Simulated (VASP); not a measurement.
Set up this calculation in VASP 6.6.1, as the native input.

| Quantity | Value |
| --- | --- |
| Task | single point |
| Functional | PBE |
| Potentials or basis | VASP PAW PBE potentials, release 64 (Si) |
| Cutoff | 520 eV |
| k mesh | 1 × 1 × 12 |
| Occupations | gaussian, width 0.05 eV |
| Spin | no spin polarisation |
| Dipole correction | no |
| Further INCAR settings | LREAL = Auto; ALGO = Normal; EDIFF = 1e-06; NBANDS = 66 |

The structure of Si lies in POSCAR:

```
Si
1.0
   16.3000000000      0.0000000000      0.0000000000
    0.0000000000     16.6000000000      0.0000000000
    0.0000000000      0.0000000000      6.6547852220
Si
24
Direct
    0.7084705044      0.5000000000      0.6663940784
    0.6042108451      0.6772791566      0.6664472188
    0.6805373494      0.6023272221      0.1664494575
    0.3957891549      0.6772791566      0.6664472188
    0.5000000000      0.7047059007      0.1664004382
    0.2915294956      0.5000000000      0.6663940784
    0.3194626506      0.6023272221      0.1664494575
    0.3957891549      0.3227208434      0.6664472188
    0.3194626506      0.3976727779      0.1664494575
    0.6042108451      0.3227208434      0.6664472188
    0.5000000000      0.2952940993      0.1664004382
    0.6805373494      0.3976727779      0.1664494575
    0.7134293555      0.6210028852      0.8335753300
    0.7465116945      0.5000000000      0.3335533153
    0.5000000000      0.7420595372      0.8335551951
    0.6232315778      0.7095759588      0.3335764802
    0.2865706445      0.6210028852      0.8335753300
    0.3767684222      0.7095759588      0.3335764802
    0.2865706445      0.3789971148      0.8335753300
    0.2534883055      0.5000000000      0.3335533153
    0.5000000000      0.2579404628      0.8335551951
    0.3767684222      0.2904240412      0.3335764802
    0.7134293555      0.3789971148      0.8335753300
    0.6232315778      0.2904240412      0.3335764802
```

One way to write it, as run:

INCAR

```
SYSTEM = Si
PREC = Accurate
ENCUT = 520
EDIFF = 1E-6
ISMEAR = 0
SIGMA = 0.05
LREAL = Auto
LASPH = .True.
NELM = 80
ALGO = Normal
ISIF = 2
LWAVE = .False.
LCHARG = .False.
GGA = PE
NBANDS = 66
```

KPOINTS

```
regular mesh
0
Gamma
  1 1 12
  0 0 0
```

Potentials or basis: VASP PAW PBE potentials, release 64 (Si).

Launch:

```bash
$ cat potpaw_PBE.64/Si/POTCAR > POTCAR
$ mpirun -np 1 vasp_std > vasp.out
```

It gave:

```yaml
Largest_force: 0.009 eV/Å
Band_gap_on_the_k_mesh: zero (bands 48 and 49 overlap by 0.09 eV)
```

Wall time 34 min on 1 thread of Intel(R) Xeon(R) Platinum 8259CL CPU @ 2.50GHz (Skylake/Cascade Lake), with other jobs on the host, peak memory 1.6 GiB.
